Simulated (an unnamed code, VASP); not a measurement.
AlAs: VASP beside the unnamed code

```
Al As
1.0
     0.00000    2.81438    2.81438
     2.81438    0.00000    2.81438
     2.81438    2.81438    0.00000
Al As
1 1
Cartesian
  0.0000 0.0000 0.0000
  1.4072 1.4072 1.4072
```

Alike in both runs: functional LDA; k mesh 8 × 8 × 8; occupations gaussian, width 0.02 eV; no spin polarisation.

The unnamed code relaxed the structure, and its values are those at the end. VASP's run is a single point on that final structure, the one shown.

|  | VASP | unnamed code |
| --- | --- | --- |
| version | VASP 6.6.1 | unnamed code |
| potentials or method | VASP PAW LDA potentials, release 64 (Al, As), cutoff 500 eV | scalar-relativistic, plane waves, PAW |
| valence electrons in the cell | 8 | 18 |

The unnamed code gave:

| Property | Result |
| --- | --- |
| gap on the k mesh at the Fermi level (eV) | 1.32 |
| least direct gap on the mesh (eV) | 1.98 |
| pressure (GPa) | 0.0 |

Q: What did VASP give for the same quantities?

A: gap on the k mesh at the Fermi level (eV): 1.31; least direct gap on the mesh (eV): 2.02; pressure (GPa): 0.4.

LDA's correlation is that of Perdew and Zunger in VASP and of Perdew and Wang (1992) in the unnamed code. VASP's potentials hold 8 valence electrons a cell and the unnamed code's 18, so a difference there can come from the potentials and not from the codes.

Cost of the runs:

- unnamed code: 2 s of wall time on 4 threads of an Intel Xeon Platinum 8488C (Sapphire Rapids), started by `dft run input.yaml --threads 4 --pin off --max-ram 10240MiB --backend cpu --events-out ev --progress --plain --runs-dir out`.

Each run was timed once on a host shared with other jobs, which can slow it. The unnamed code's time covers its whole relaxation, of 4 steps. The unnamed code was a development build.
